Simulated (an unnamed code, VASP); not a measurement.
## Pb: VASP beside the unnamed code

```
CELL_PARAMETERS angstrom
0.00000 2.47502 2.47502
2.47502 0.00000 2.47502
2.47502 2.47502 0.00000
ATOMIC_POSITIONS crystal
Pb 0.00000 0.00000 0.00000
```

Alike in both runs: task relaxation of cell and atoms; functional RPBE; dispersion D3(BJ); k mesh 9 × 9 × 9; occupations fermi-dirac, width 0.05 eV; no spin polarisation.

|  | VASP | unnamed code |
| --- | --- | --- |
| version | VASP 6.6.1 | unnamed code |
| potentials or method | VASP PAW PBE potentials, release 64 (Pb_d), cutoff 600 eV | all-electron LAPW, scalar-relativistic |

```tsv
	VASP	unnamed code	unnamed code less VASP
relaxed volume (Å³/atom)	22.90	22.91	+0.007
relaxed cell length with the largest relative difference (Å)	3.187	3.188	+0.0003
```

VASP's potentials were made for PBE, not for RPBE. The unnamed code ran all-electron here, and VASP with PAW potentials.

Neither program's run includes spin-orbit coupling. Noted on VASP's run: the volume moved by over 15 %. Noted on the unnamed code's run: the volume moved by over 15 %.

Cost of the runs:

- unnamed code: 15 s of wall time on 1 thread of an Arm Neoverse V1, started by `dft run input.yaml --threads 1 --pin off --max-ram 3072MiB --backend cpu --events-out ev --progress --plain --runs-dir out`.

Each time is that of a single run on a shared host, so it is rough. The unnamed code's time covers its whole relaxation, of 6 steps. The unnamed code was a development build.
